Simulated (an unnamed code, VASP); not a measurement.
**Two plane-wave programs on Zr4ScO**

Contents of INCAR:

```
PREC = Accurate ; ENCUT = 600
EDIFF = 1E-6 ; ISMEAR = 0
SIGMA = 0.1 ; LREAL = F
LASPH = T ; NELM = 200
ALGO = Normal ; ISIF = 2
LWAVE = F ; LCHARG = T
ISPIN = 2 ; MAGMOM = 1 1 1 1 1 0
LORBIT = 11 ; LMAXMIX = 4
GGA = PE ; LELF = T
LVHAR = T ; NBANDS = 46
GGA_COMPAT = F
```

Contents of KPOINTS:

```
regular mesh
0
Gamma
  4 4 4
```

Contents of POSCAR:

```
Zr4ScO
1.0
    0.0000000000      4.4927917547      4.4927917547
    4.4927917547      0.0000000000      4.4927917547
    4.4927917547      4.4927917547      0.0000000000
Zr Sc O
4 1 1
Direct
    0.3838977568      0.8483067297      0.3838977568
    0.3838977568      0.3838977568      0.3838977568
    0.8483067297      0.3838977568      0.3838977568
    0.3838977568      0.3838977568      0.8483067297
    0.7500000000      0.7500000000      0.7500000000
    0.2500000000      0.2500000000      0.2500000000
```

Input for the unnamed code:

```yaml
crystal:
  lattice:
    - [0.0, 4.4927917547, 4.4927917547]
    - [4.4927917547, 0.0, 4.4927917547]
    - [4.4927917547, 4.4927917547, 0.0]
  atoms:
    - { symbol: Zr, position: [0.3838977568, 0.8483067297, 0.3838977568], spin: 1.0 }
    - { symbol: Zr, position: [0.3838977568, 0.3838977568, 0.3838977568], spin: 1.0 }
    - { symbol: Zr, position: [0.8483067297, 0.3838977568, 0.3838977568], spin: 1.0 }
    - { symbol: Zr, position: [0.3838977568, 0.3838977568, 0.8483067297], spin: 1.0 }
    - { symbol: Sc, position: [0.75, 0.75, 0.75], spin: 1.0 }
    - { symbol: O, position: [0.25, 0.25, 0.25] }
basis:
  ecutwfc: 420
kpoints:
  mp_grid: { grid: [4, 4, 4] }
hamiltonian:
  xc: pbe
scf:
  occupations: { method: gaussian, width: 0.1 }
  lower_state_search: "off"
output:
  forces: true
  stress: true
  eigenvalues: true
  populations: true
magnetization:
  spin_polarized: true
```

Alike in both runs: task single point; functional PBE; k mesh 4 × 4 × 4; occupations gaussian, width 0.1 eV; collinear spin.

|  | VASP | unnamed code |
| --- | --- | --- |
| version | VASP 6.6.1 | unnamed code |
| potentials or method | VASP PAW PBE potentials, release 64 (Zr_sv, Sc_sv, O) | scalar-relativistic, plane waves, PAW |
| plane-wave cutoff (eV) | 600 | 420 |
| valence electrons in the cell | 65 | 65 |

```tsv
	VASP	unnamed code	unnamed code less VASP
gap on the k mesh at the Fermi level (eV)	none	none	-
pressure (GPa)	0.0	0.0	-0.03
rms of the force components (eV/Å)	0.010	0.002	-0.0078
net moment per atom (μB)	0.00	0.00	0.000
```

Atom by atom the forces differ by 0.013 eV/Å (rms over components). A gap of «none» marks a metal or a gap that the smearing closes. The unnamed code's warnings: seeded moment not kept.

Run times:

|  | unnamed code | VASP |
| --- | --- | --- |
| wall time | 14 s | not given |
| run on | 1 thread | 1 core |
| processor | Intel Xeon 6975P-C (Granite Rapids) | Intel Xeon Platinum 8259CL (Skylake/Cascade Lake) |
| launch command | `dft run input.yaml --threads 1 --pin off --max-ram 2560MiB --backend cpu --events-out ev --progress --plain --runs-dir out` | `mpirun -np 1 vasp_std > vasp.out` |

Each run was timed once on a host shared with other jobs, which can slow it. A time includes anything else that the run computed. The unnamed code was a development build. These times show the scale of the cost.
